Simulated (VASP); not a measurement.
Tl: single point with r2SCAN

Crystal: Tl.

```
Tl
1.0
     0.00000    2.43012    2.43012
     2.43012    0.00000    2.43012
     2.43012    2.43012    0.00000
Tl
1
Direct
  0.00000 0.00000 0.00000
```

This isn't the form of Tl at room conditions, which is hcp.

```yaml
Program: VASP 6.6.1
Task: single point
Functional: r2SCAN
Potentials_or_basis: VASP PAW PBE potentials, release 64 (Tl_d)
Cutoff: 520 eV
k_mesh: 12 × 12 × 12
Occupations: fermi-dirac, width 0.1 eV
Spin: no spin polarisation
Dipole_correction: no
Further_INCAR_settings: ALGO = Normal; EDIFF = 1e-06; NBANDS = 12
```

```json
{
  "Pressure": "1.5 GPa",
  "Band gap on the k mesh": "zero (an odd number of electrons rules out a gap without spin polarisation)"
}
```

Levels at points of the mesh, in eV from the Fermi level:
| k point | band 4 | band 5 | band 6 | band 7 | band 8 | band 9 |
| --- | --- | --- | --- | --- | --- | --- |
| (0.00, 0.00, 0.00) | -11.85 | -11.85 | -10.39 | 10.64 | 10.64 | 10.64 |
| (0.50, 0.00, 0.00) | -11.59 | -11.59 | -5.55 | -2.91 | 8.49 | 8.49 |
| (0.50, 0.50, 0.00) | -11.53 | -11.53 | -3.78 | -1.82 | 4.23 | 4.23 |

Wall time 2.1 min on 1 thread of AMD EPYC 9755 128-Core Processor, with other jobs on the host, peak memory 0.15 GiB.

Caveat: the PAW data sets were made with another functional, which shifts forces and pressure a little; spin-orbit coupling is left out, which moves the levels of the heavy elements.
